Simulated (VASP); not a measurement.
# InGaP2 (P-4m2) in VASP: a series of runs

InGaP2 is run at these levels: PBE; tasks: G0W0 quasiparticle levels.

Program: VASP 6.6.1. These are calculated values, not measurements. Logs are shortened: lines on timing, memory, paths and dates and some standing lists are left out, and cuts for length are marked.

### Step 1. The cell of the first run

It takes space group P-4m2 (No. 115, tetragonal). The conventional cell has a = 4.004 Å, b = 4.004 Å, c = 5.713 Å, α = 90.00°, β = 90.00°, γ = 90.00°. Within 3.2 Å of Ga (site symmetry -4m2) lie 4 P at 2.39 Å. P (site symmetry 2mm) has 2 Ga at 2.39 Å and 2 In at 2.53 Å within 3.2 Å. Within 3.3 Å of In (site symmetry -4m2) lie 4 P at 2.53 Å.

### Step 2. G0W0 quasiparticle levels, PBE

File POSCAR:

```
InGaP2
1.0
    4.0043302174      0.0000000000      0.0000000000
    0.0000000000      4.0043302174      0.0000000000
    0.0000000000      0.0000000000      5.7125965233
Ga P In
1 2 1
Direct
    0.0000000000      0.0000000000      0.0000000000
    0.0000000000      0.5000000000      0.2286480184
    0.5000000000      0.0000000000      0.7713519816
    0.5000000000      0.5000000000      0.5000000000
```

File INCAR.step1:

```
SYSTEM = InGaP2
PREC = Accurate
ENCUT = 500
EDIFF = 1E-8
ISMEAR = 0
SIGMA = 0.01
LREAL = .False.
LASPH = .True.
NELM = 60
ALGO = Normal
LWAVE = .True.
LCHARG = .False.
GGA = PE
```

File INCAR.step2:

```
SYSTEM = InGaP2
PREC = Accurate
ENCUT = 500
EDIFF = 1E-8
ISMEAR = 0
SIGMA = 0.01
LREAL = .False.
LASPH = .True.
NELM = 1
ALGO = Exact
LWAVE = .True.
LCHARG = .False.
GGA = PE
NBANDS = 166
LOPTICS = .True.
ISTART = 1
```

File INCAR.step3:

```
SYSTEM = InGaP2
PREC = Accurate
ENCUT = 500
EDIFF = 1E-8
ISMEAR = 0
SIGMA = 0.01
LREAL = .False.
LASPH = .True.
ALGO = EVGW0
LWAVE = .False.
LCHARG = .False.
GGA = PE
NELMGW = 1
NBANDS = 166
ENCUTGW = 80.0
NOMEGA = 96
PRECFOCK = Fast
ISTART = 1
NBANDSGW = 26
OMEGAMAX = 20
```

File KPOINTS:

```
regular mesh
0
Gamma
  6 6 4
  0 0 0
```

Potentials or basis: VASP PAW PBE potentials, release 64 (Ga_d_GW, P_GW, In_d_GW).

Run with:

```console
cat potpaw_PBE.64/Ga_d_GW/POTCAR potpaw_PBE.64/P_GW/POTCAR potpaw_PBE.64/In_d_GW/POTCAR > POTCAR
cp INCAR.step1 INCAR
mpirun -np 1 vasp_std > vasp.out
cp INCAR.step2 INCAR
mpirun -np 1 vasp_std > vasp.out
cp INCAR.step3 INCAR
mpirun -np 1 vasp_std > vasp.out
```

OUTCAR:

```text
SYSTEM = InGaP2
   PREC = Accurate
   ENCUT = 500
   EDIFF = 1E-8
   ISMEAR = 0
   LREAL = .False.
   LASPH = .True.
   GGA = PE
   NELMGW = 1
   ENCUTGW = 80.0
   PRECFOCK = Fast
   ISTART = 1

 ion  position               nearest neighbor table
   1  0.000  0.000  0.000-   2 2.39   3 2.39   2 2.39   3 2.39
   2  0.000  0.500  0.229-   1 2.39   1 2.39   4 2.53   4 2.53
   3  0.500  0.000  0.771-   1 2.39   1 2.39   4 2.53   4 2.53
   4  0.500  0.500  0.500-   2 2.53   3 2.53   3 2.53   2 2.53

  LATTYP: Found a simple tetragonal cell.
 ALAT       =     4.0043302174
 C/A-ratio  =     1.4266047536

  Lattice vectors:

 A1 = (   4.0043302174,   0.0000000000,   0.0000000000)
 A2 = (   0.0000000000,   4.0043302174,   0.0000000000)
 A3 = (   0.0000000000,   0.0000000000,   5.7125965233)

Analysis of symmetry for initial positions (statically):
=====================================================================
 Subroutine PRICEL returns:
 Original cell was already a primitive cell.

 Routine SETGRP: Setting up the symmetry group for a
 simple tetragonal supercell.

 Subroutine GETGRP returns: Found  8 space group operations
 (whereof  8 operations were pure point group operations)
 out of a pool of 16 trial point group operations.

The static configuration has the point symmetry D_2d.

Analysis of symmetry for dynamics (positions and initial velocities):
=====================================================================
 Subroutine PRICEL returns:
 Original cell was already a primitive cell.

 Routine SETGRP: Setting up the symmetry group for a
 simple tetragonal supercell.

 Subroutine GETGRP returns: Found  8 space group operations
 (whereof  8 operations were pure point group operations)
 out of a pool of 16 trial point group operations.

The dynamic configuration has the point symmetry D_2d.

 Subroutine INISYM returns: Found  8 space group operations
 (whereof  8 operations are pure point group operations),
 and found     1 'primitive' translations

----------------------------------------------------------------------------------------

                                     Primitive cell

  volume of cell :      91.5995

  direct lattice vectors                    reciprocal lattice vectors
     4.004330217  0.000000000  0.000000000     0.249729654  0.000000000  0.000000000
     0.000000000  4.004330217  0.000000000     0.000000000  0.249729654  0.000000000
[... 46 lines left out ...]
  0.000000  0.000000  0.000000      1.000000
  0.166667  0.000000  0.000000      4.000000
  0.333333  0.000000  0.000000      4.000000
  0.500000  0.000000  0.000000      2.000000
  0.166667  0.166667  0.000000      4.000000
  0.333333  0.166667  0.000000      8.000000
[... 16 lines left out ...]
  0.333333  0.000000  0.500000      4.000000
  0.500000  0.000000  0.500000      2.000000
 [... further k-points ...]
   k-points           NKPTS =     30   k-points in BZ     NKDIM =    144   number of bands    NBANDS=    166
   number of dos      NEDOS =    301   number of ions     NIONS =      4
   total plane-waves  NPLWV =  37800
   dimension x,y,z NGX =    30 NGY =   30 NGZ =   42
   dimension x,y,z NGXF=    60 NGYF=   60 NGZF=   84
   ions per type =               1   2   1
   NGX,Y,Z   is equivalent  to a cutoff of  12.45, 12.45, 12.22 a.u.
   NGXF,Y,Z  is equivalent  to a cutoff of  24.91, 24.91, 24.45 a.u.
 SYSTEM =  InGaP2
   PREC   = accura    normal or accurate (medium, high low for compatibility)
   ISTART =      1    job   : 0-new  1-cont  2-samecut
   ICHARG =      0    charge: 1-file 2-atom 10-const
   ISPIN  =      1    spin polarized calculation?
   LNONCOLLINEAR =      F non collinear calculations
   LSORBIT =      F    spin-orbit coupling
   LASPH  =      T    aspherical Exc in radial PAW
   ENCUT  =  500.0 eV  36.75 Ry    6.06 a.u.   7.30  7.30 10.42*2*pi/ulx,y,z
   NELM   =     60;   NELMIN=  2; NELMDL=  0     # of ELM steps
   EDIFF  = 0.1E-07   stopping-criterion for ELM
   LREAL  =      F    real-space projection
   EDIFFG = 0.1E-06   stopping-criterion for IOM
   NSW    =      0    number of steps for IOM
   IBRION =     -1    ionic relax: 0-MD 1-quasi-New 2-CG
   NFREE  =      0    steps in history (QN), initial steepest desc. (CG)
   ISIF   =      0    stress and relaxation
   ISYM   =      3    0-nonsym 1-usesym 2-fastsym
   POTIM  = 0.5000    time-step for ionic-motion
   TEBEG  =    0.0;   TEEND  =   0.0 temperature during run
   PSTRESS=    0.0 pullay stress
   NELECT =      36.0000    total number of electrons
   NUPDOWN=      -1.0000    fix difference up-down
   EMIN   =  10.00;   EMAX   =-10.00  energy-range for DOS
   EFERMI =   0.00;   METHOD = LEGACY
   ISMEAR =     0;   SIGMA  =   0.01  broadening in eV -4-tet -1-fermi 0-gaus
   EFERMI_NEDOS =   21; number of points for ismear=-14 and -15
   IALGO  =     38    algorithm
   IMIX   =      4    mixing-type and parameters
     AMIX     =   0.40;   BMIX     =  1.00
     AMIX_MAG =   1.60;   BMIX_MAG =  1.00
  volume/ion in A,a.u.               =      22.90       154.54
  Fermi-wavevector in a.u.,A,eV,Ry     =   1.199162  2.266088 19.565038  1.437990
  Thomas-Fermi vector in A             =   2.335032
   LORBIT       =      0    0 simple, 1 ext, 2 COOP (PROOUT), +10 PAW based schemes
   GGA     = PE    functional components
   LHFCALC =     T    Hartree Fock is set to
   PRECFOCK=fast      Normal, Fast or Accurate (Low or Medium for compatibility)
   ENCUT4O =  -1.0   cutoff for four orbital integrals eV
   NKREDX  =     1    reduce k-point grid by
   NKREDY  =     1    reduce k-point grid by
   NKREDZ  =     1    reduce k-point grid by
   AEXX    =    1.0000 exact exchange contribution
   HFSCREEN=    0.0000 screening length (either q_TF or 0.3 A-1)
   HFSCREENC=   0.0000 screening length for correlation (either q_TF or 0.3 A-1)
   ENCUTFOCK=  -1.0 apply spherical cutoff to Coloumb kernel
   IVDW    =     0    specifies the selected vdW correction
   LEPSILON=     F    determine dielectric tensor
   LRPA    =     F    only Hartree local field effects (RPA)
   LRPAFORCE           =     F    calculate RPA forces
   ENCUTGW             =  80.0    cutoff for response function in eV
   ENCUTGWSOFT         =  64.0    soft cutoff for Coulomb kernel in GW response function in eV
   ENCUTLF             =  -1.0    cutoff for local field effects
   NELMGW              =     1    number of iterations in solving QP/BSE equation
   NELMHF              =     1    number of iterations in the inner HF iteration
   NKREDLFX            =     1    NKREDLFY  =   1   NKREDLFZ  =   1
 non-spin polarized calculation
 Gauss-broadening in eV      SIGMA  =   0.01
  energy-cutoff  :      500.00
  volume of cell :       91.60
 maximum number of plane-waves:      2357
 NGX is ok and might be reduce to    30
  NGX = 16; NGY = 16; NGZ = 24
   NGX = 15   NGY = 15   NGZ = 21
 maximum number of plane-waves:       160
 NGX is ok and might be reduce to    14

 QP shifts <psi_nk| G(iteration)W_0 |psi_nk>: iteration 1
 for sc-GW calculations column KS-energies equals QP-energies in previous step
 and V_xc(KS)=  KS-energies - (<T + V_ion + V_H > + <T+V_H+V_ion>^1  + <V_x>^1)

 k-point   1 :       0.0000    0.0000    0.0000
  band No.  KS-energies  QP-energies   sigma(KS)   V_xc(KS)     V^pw_x(r,r')   Z            occupation Imag(sigma)

      1     -10.6036     -13.4306     -25.5102     -21.2876     -34.3483       0.6695       2.0000       0.2320
      2     -10.5260     -13.5181     -26.1304     -21.7067     -35.0305       0.6764       2.0000       0.1939
      3     -10.5260     -13.5181     -26.1304     -21.7067     -35.0305       0.6764       2.0000       0.1939
      4     -10.4861     -13.4663     -26.1896     -21.7503     -35.0559       0.6713       2.0000       0.1641
      5     -10.4407     -13.4814     -26.2827     -21.8182     -35.1786       0.6811       2.0000       0.1606
      6     -10.2290     -12.0389     -19.2976     -16.6779     -25.5586       0.6909       2.0000       0.4352
[... 708 lines left out ...]
     25      11.5459      11.5331      -8.4919      -8.4747      -3.3152       0.7392       0.0000      -0.2133
     26      11.8620      11.8556      -8.5065      -8.4979      -3.2646       0.7387       0.0000      -0.2316

 [... further k-points ...]
```

Wall time 1.7 h (1 thread of Intel Xeon Platinum 8488C (Sapphire Rapids), shared host); peak memory 3.3 GiB.

What came out:

- Quasiparticle gap: 1.63 eV
- Least direct quasiparticle gap: 1.63 eV
- Band gap of the starting levels on the mesh: 0.92 eV
- Least direct gap of the starting levels on the mesh: 0.92 eV

Caveat: bands, screening cutoff and mesh are small and nothing is extrapolated, so the quasiparticle values aren't converged; spin-orbit coupling is left out, which moves the levels of the heavy elements.

(Continued in part 2 of 2.)
